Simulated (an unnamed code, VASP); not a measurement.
Ba3Ti4O11: VASP beside the unnamed code

```
Ti O Ba
1.0
     3.95574    0.00000    0.00000
     0.00000    4.04332    0.00000
     0.00000    0.00000   26.86723
Ti O Ba
4 11 3
Direct
  0.50000 0.52317 0.28340
  0.50000 0.52591 0.42704
  0.50000 0.52591 0.57296
  0.50000 0.52317 0.71660
  0.50000 0.96315 0.27955
  0.00000 0.47851 0.27909
  0.50000 0.48852 0.35254
  0.50000 0.97654 0.42646
  0.00000 0.48749 0.42646
  0.50000 0.48963 0.50000
  0.50000 0.97654 0.57354
  0.00000 0.48749 0.57354
  0.50000 0.48852 0.64746
  0.50000 0.96315 0.72045
  0.00000 0.47851 0.72091
  0.00000 0.00579 0.34912
  0.00000 0.00942 0.50000
  0.00000 0.00579 0.65088
```

Alike in both runs: functional PBEsol; k mesh 7 × 7 × 1; occupations gaussian, width 0.05 eV; no spin polarisation.

The unnamed code relaxed the structure, and its values are those at the end. VASP's run is a single point on that final structure, the one shown.

|  | VASP | unnamed code |
| --- | --- | --- |
| version | VASP 6.6.1 | unnamed code |
| potentials or method | VASP PAW PBE potentials, release 64 (Ti_sv, O, Ba_sv) | scalar-relativistic, plane waves, PAW |
| plane-wave cutoff (eV) | 520 | 420 |
| valence electrons in the cell | 144 | 144 |

|  | VASP | unnamed code | unnamed code less VASP |
| --- | --- | --- | --- |
| gap on the k mesh at the Fermi level (eV) | 1.27 | 1.33 | +0.053 |
| least direct gap on the mesh (eV) | 2.01 | 2.05 | +0.039 |
| rms of the force components (eV/Å) | 0.052 | 0.004 | -0.0477 |

VASP's potentials were made for PBE, not for PBEsol. The unnamed code's warnings: xc potential rough in thin density.

Neither program's run includes spin-orbit coupling.

Time and hardware:

- unnamed code: 6.1 min of wall time on 2 threads of an Intel Xeon Platinum 8375C (Ice Lake), started by `dft run input.yaml --threads 2 --pin off --max-ram 5120MiB --backend cpu --events-out ev --progress --plain --runs-dir out`.

Each run was timed once on a host shared with other jobs, which can slow it. The unnamed code's time covers its whole relaxation, of 9 steps. The unnamed code was a development build.
